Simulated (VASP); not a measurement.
Here is a VASP 6.6.1 calculation.

File INCAR:

```
SYSTEM = BP
ALGO = Normal
EDIFF = 1E-6
ENCUT = 500
GGA = PS
GGA_COMPAT = .FALSE.
ISIF = 2
ISMEAR = 0
LASPH = .TRUE.
LCHARG = .FALSE.
LREAL = .FALSE.
LWAVE = .FALSE.
NBANDS = 11
NELM = 120
PREC = Accurate
SIGMA = 0.01
```

KPOINTS

```
k-points
0
G
  9 9 9
  0 0 0
```

File POSCAR:

```
BP
1.0
   -0.0182284825      2.2645074632      2.2645074632
    2.2645074632     -0.0182284825      2.2645074632
    2.2645074632      2.2645074632     -0.0182284825
B P
1 1
Direct
   -0.0003502408     -0.0003502408     -0.0003502408
    0.2503502408      0.2503502408      0.2503502408
```

Potentials or basis: VASP PAW PBE potentials, release 64 (B, P).

Run with:

```bash
$ cat potpaw_PBE.64/B/POTCAR potpaw_PBE.64/P/POTCAR > POTCAR
$ mpirun -np 1 vasp_std > vasp.out
```

Problem. What does it give for the pressure?

Solution. -2.8 GPa.

Problem. Predict the band gap on the k mesh.

Solution. 1.08 eV (least direct gap 3.22 eV).

Stress tensor (GPa, compression positive):
```
-2.80  1.47  1.47
 1.47 -2.80  1.47
 1.47  1.47 -2.80
```

Caveat: the PAW data sets were made with another functional, which shifts forces and pressure a little. A k mesh can miss the band edges.

Timing: the PBEsol single point behind this (2 atoms in its input) needed 26 s (wall time) on one MPI rank of Intel Xeon 8259CL. The host was shared with other jobs, which can slow a run.
